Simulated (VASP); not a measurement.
# Rh (P6_3/mmc) in VASP: settings compared, part 2 of 2

VASP 6.6.1.

## 4. Single point, BLYP+D3(BJ)

This run uses another cell than the first one, of 13.87 Å³/atom.

Input file INCAR:

```
PREC = Accurate ; ENCUT = 520
EDIFF = 1E-6 ; ISMEAR = 1
SIGMA = 0.15 ; LREAL = False
LASPH = True ; NELM = 80
ALGO = Normal ; ISIF = 2
LWAVE = False ; LCHARG = False
GGA = B5 ; ALDAX = 1.0
AGGAX = 1.0 ; AGGAC = 1.0
ALDAC = 0.0 ; IVDW = 12
VDW_S6 = 1.0 ; VDW_S8 = 2.6996
VDW_A1 = 0.4298 ; VDW_A2 = 4.2359
NBANDS = 22
```

Input file KPOINTS:

```
regular mesh
0
Gamma
  13 13 7
```

Input file POSCAR:

```
Rh
1.0
    2.7072299166      0.0000002862      0.0000000000
   -1.3536152061      2.3445297386      0.0000000000
    0.0000000000      0.0000000000      4.3690656728
Rh
2
Direct
    0.6666666667      0.3333333333      0.7500000000
    0.3333333333      0.6666666667      0.2500000000
```

Potentials or basis: VASP PAW PBE potentials, release 64 (Rh_pv).

Command:

```bash
$ cat potpaw_PBE.64/Rh_pv/POTCAR > POTCAR
$ mpirun -np 1 vasp_std > vasp.out
```

OUTCAR:

```text
PREC = Accurate
   ENCUT = 520
   EDIFF = 1E-6
   ISMEAR = 1
   LREAL = False
   LASPH = True
   NELM = 80
   ISIF = 2
   GGA = B5
   IVDW = 12
 IVDW          = 12

 ion  position               nearest neighbor table
   1  0.667  0.333  0.750-   2 2.69   2 2.69   2 2.69   2 2.69   2 2.69   2 2.69
   2  0.333  0.667  0.250-   1 2.69   1 2.69   1 2.69   1 2.69   1 2.69   1 2.69

  LATTYP: Found a hexagonal cell.
 ALAT       =     2.7072299166
 C/A-ratio  =     1.6138509869

  Lattice vectors:

 A1 = (   2.7072299166,   0.0000002862,   0.0000000000)
 A2 = (  -1.3536152061,   2.3445297386,   0.0000000000)
 A3 = (   0.0000000000,   0.0000000000,   4.3690656728)

Analysis of symmetry for initial positions (statically):
=====================================================================
 Subroutine PRICEL returns:
 Original cell was already a primitive cell.

 Routine SETGRP: Setting up the symmetry group for a
 hexagonal supercell.

 Subroutine GETGRP returns: Found 24 space group operations
 (whereof 12 operations were pure point group operations)
 out of a pool of 24 trial point group operations.

The static configuration has the point symmetry D_3d.
 The point group associated with its full space group is D_6h.

Analysis of symmetry for dynamics (positions and initial velocities):
=====================================================================
 Subroutine PRICEL returns:
 Original cell was already a primitive cell.

 Routine SETGRP: Setting up the symmetry group for a
 hexagonal supercell.

 Subroutine GETGRP returns: Found 24 space group operations
 (whereof 12 operations were pure point group operations)
 out of a pool of 24 trial point group operations.

The dynamic configuration has the point symmetry D_3d.
 The point group associated with its full space group is D_6h.

 Subroutine INISYM returns: Found 24 space group operations
 (whereof 12 operations are pure point group operations),
 and found     1 'primitive' translations

[... 113 lines left out ...]
     AMIX     =   0.40;   BMIX     =  1.00
     AMIX_MAG =   1.60;   BMIX_MAG =  1.00
  volume/ion in A,a.u.               =      13.87        93.57
  Fermi-wavevector in a.u.,A,eV,Ry     =   1.680578  3.175833 38.427526  2.824343
  Thomas-Fermi vector in A             =   2.764288
   LORBIT       =      0    0 simple, 1 ext, 2 COOP (PROOUT), +10 PAW based schemes
   GGA     = B5    functional components
   LHFCALC =     F    Hartree Fock is set to
   AEXX    =    0.0000 exact exchange contribution
   IVDW    =    12    specifies the selected vdW correction
   LEPSILON=     F    determine dielectric tensor
   LRPA    =     F    only Hartree local field effects (RPA)
 non-spin polarized calculation
 Methfessel and Paxton  Order N= 1 SIGMA  =   0.15
  energy-cutoff  :      520.00
  volume of cell :       27.73
 maximum number of plane-waves:       768
   NGX = 11   NGY = 11   NGZ = 17

 number of electron      30.0000014 magnetization

 Free energy of the ion-electron system (eV)
  ---------------------------------------------------
  ext. energy  EPLUGINS =         0.00000000
  ---------------------------------------------------
  free energy    TOTEN  =       -12.13515046 eV

  energy without entropy =      -12.13476471  energy(sigma->0) =      -12.13502188

 E-fermi :  12.3951     XC(G=0): -13.3261

 val. band max:       12.3933378962   @ k =   0.3077   0.0769   0.4286
 cond. band min:      12.4047101330   @ k =   0.0769   0.0000   0.2857
 fundamental gap:      0.0113722368
 Fermi energy:        12.3951164335

 k-point     1 :       0.0000    0.0000    0.0000
  band No.  band energies     occupation
      1     -34.6485      2.00000
      2     -33.9864      2.00000
      3     -33.9864      2.00000
      4     -33.9067      2.00000
      5     -33.8792      2.00000
      6     -33.8792      2.00000
[... 589 lines left out ...]
     21      30.7514      0.00000
     22      31.3183      0.00000

 [... further k-points ...]

------------------------ aborting loop because EDIFF is reached ----------------------------------------

 Edisp (eV)   -2.96043

 E8    (eV) :    -2.2041

  FORCE on cell =-STRESS in cart. coord.  units (eV):
  Direction    XX          YY          ZZ          XY          YZ          ZX
  --------------------------------------------------------------------------------------
  -------------------------------------------------------------------------------------
  Total       0.09047     0.09047     0.14318     0.00000     0.00000     0.00000
  in kB       5.22717     5.22717     8.27234     0.00000     0.00000     0.00000
  external pressure =        6.24 kB  Pullay stress =        0.00 kB

 VOLUME and BASIS-vectors are now :
 -----------------------------------------------------------------------------
  energy-cutoff  :      520.00
  volume of cell :       27.73
      direct lattice vectors                 reciprocal lattice vectors
     2.707229917  0.000000286  0.000000000     0.369381238  0.213262409  0.000000000
    -1.353615206  2.344529739  0.000000000    -0.000000045  0.426524741  0.000000000
     0.000000000  0.000000000  4.369065673     0.000000000  0.000000000  0.228881888

 POSITION                                       TOTAL-FORCE (eV/Angst)
 -----------------------------------------------------------------------------------
      1.35361      0.78151      3.27680        -0.000000     -0.000000      0.000000
     -0.00000      1.56302      1.09227         0.000000      0.000000      0.000000
 -----------------------------------------------------------------------------------
    total drift:                               -0.000000      0.000000     -0.000000

  FREE ENERGIE OF THE ION-ELECTRON SYSTEM (eV)
  ---------------------------------------------------
  free  energy   TOTEN  =       -15.0955798180 eV

  energy  without entropy=      -15.0951940740  energy(sigma->0) =      -15.09545124
```

Wall time 60 s (1 thread of Intel Xeon Platinum 8488C (Sapphire Rapids), shared host); peak memory 0.17 GiB.

Results:

| Item | Value |
| --- | --- |
| Free energy | -15.0956 eV |
| Pressure | 0.6 GPa |
| Band gap on the k mesh | zero (bands 15 and 16 overlap by 2.23 eV) |
| Dispersion energy per atom | -1.480 eV |

Levels at points of the mesh, in eV from the Fermi level:
```
           k point  band 11  band 12  band 13  band 14  band 15  band 16  band 17  band 18  band 19  band 20
(0.00, 0.00, 0.00)    -3.02    -2.51    -2.51    -1.95    -1.95     0.10     0.10     1.03     8.61    16.20
```

Caveat: the dispersion term is far too large for a dense solid, which distorts pressure and volume; the PAW data sets were made with another functional, which shifts forces and pressure a little.

## 5. Relaxation of cell and atoms, PBEsol

This run uses another cell than the first one, of 14.30 Å³/atom.

Input file INCAR:

```
SYSTEM = Rh
ALGO = Normal ; EDIFF = 1E-6
EDIFFG = -0.02 ; ENCUT = 600
GGA = PS ; IBRION = 2
ISIF = 3 ; ISMEAR = 1
LASPH = .TRUE. ; LCHARG = .FALSE.
LREAL = .FALSE. ; LWAVE = .FALSE.
NELM = 100 ; NSW = 80
PREC = Accurate ; SIGMA = 0.15
```

Input file KPOINTS:

```
k-points
0
G
  13 13 7
  0 0 0
```

Input file POSCAR:

```
Rh
1.0
    2.7309790000      0.0000000000      0.0000000000
   -1.3654900000      2.3650970000      0.0000000000
    0.0000000000      0.0000000000      4.4284890000
Rh
2
Direct
    0.6666666667      0.3333333333      0.7500000000
    0.3333333333      0.6666666667      0.2500000000
```

Command:

```bash
$ cat potpaw_PBE.64/Rh_pv/POTCAR > POTCAR
$ mpirun -np 1 vasp_std > vasp.out
```

Run time: 5.2 min. Hardware: 1 thread of Intel Xeon Platinum 8488C (Sapphire Rapids), shared host; peak memory 0.2 GiB.

It converged, with:

```yaml
Free_energy: -16.1939 eV
Relaxed_volume: 13.54 Å³/atom
Relaxed_cell: a = 2.685 Å, b = 2.685 Å, c = 4.339 Å, α = 90.00°, β = 90.00°, γ = 120.00°
Space_group_after_relaxing_to_0.1_Å: P6_3/mmc (No. 194)
Energy_gained_by_relaxing: 35.1 meV/atom
Ionic_steps: 9
Pressure_after_relaxing: 0.0 GPa
Band_gap_on_the_k_mesh: zero (bands 15 and 16 overlap by 2.43 eV)
```

The path:
| step | energy change (eV) | largest force (eV/Å) | pressure (GPa) | volume (Å³) |
| --- | --- | --- | --- | --- |
| 1 | 0.0000 | 0.0000 | -14.03 | 28.60 |
| 2 | 0.4319 | 0.0000 | 54.66 | 23.73 |
| 3 | -0.0700 | 0.0000 | -0.84 | 27.16 |
| 4 | -0.0701 | 0.0000 | -0.08 | 27.09 |
| 5 | -0.0701 | 0.0000 | 0.25 | 27.06 |
| 6 | -0.0701 | 0.0000 | -0.61 | 27.13 |
| 7 | -0.0702 | 0.0000 | -0.14 | 27.10 |
| 8 | -0.0702 | 0.0000 | -0.10 | 27.10 |
| 9 | -0.0702 | 0.0000 | 0.00 | 27.08 |

Final structure:
```
Rh
1.0
     2.68470    0.00000    0.00000
    -1.34235    2.32502    0.00000
     0.00000    0.00000    4.33886
Rh
2
Direct
  0.66667 0.33333 0.75000
  0.33333 0.66667 0.25000
```

Levels at points of the mesh, in eV from the Fermi level:
| k point | band 11 | band 12 | band 13 | band 14 | band 15 | band 16 | band 17 | band 18 | band 19 |
| --- | --- | --- | --- | --- | --- | --- | --- | --- | --- |
| (0.00, 0.00, 0.00) | -3.15 | -2.61 | -2.61 | -2.01 | -2.01 | 0.11 | 0.11 | 0.60 | 8.71 |

Caveat: the PAW data sets were made with another functional, which shifts forces and pressure a little.

## 6. Overview

| task | level | potentials or basis | cell | cutoff (eV) | gap on the mesh (eV) | pressure (GPa) |
| --- | --- | --- | --- | --- | --- | --- |
| single point | LDA | VASP PAW LDA potentials, release 64 (Rh_pv) | a = 2.667, b = 2.667, c = 4.309 Å, angles 90.0, 90.0, 120.0°, 2 atoms | 520 | none | 0.8 |
| single point | PBEsol | VASP PAW PBE potentials, release 64 (Rh_pv) | a = 2.686, b = 2.686, c = 4.338 Å, angles 90.0, 90.0, 120.0°, 2 atoms | 520 | none | -0.2 |
| single point | BLYP+D3(BJ) | VASP PAW PBE potentials, release 64 (Rh_pv) | a = 2.707, b = 2.707, c = 4.369 Å, angles 90.0, 90.0, 120.0°, 2 atoms | 520 | none | 0.6 |
| relaxation of cell and atoms | PBEsol | VASP PAW PBE potentials, release 64 (Rh_pv) | relaxed from a = 2.731, b = 2.731, c = 4.428 Å, angles 90.0, 90.0, 120.0°, 2 atoms | 600 | none | 0.0 |

Alike in all rows: no spin polarisation; k mesh 13 × 13 × 7; smearing methfessel-paxton 0.15 eV.

Caveats: the PAW data sets were made with another functional, which shifts forces and pressure a little (at least some runs); the dispersion term is far too large for a dense solid, which distorts pressure and volume (at least some runs).

Absolute energies hang on the potentials; compare differences alone.
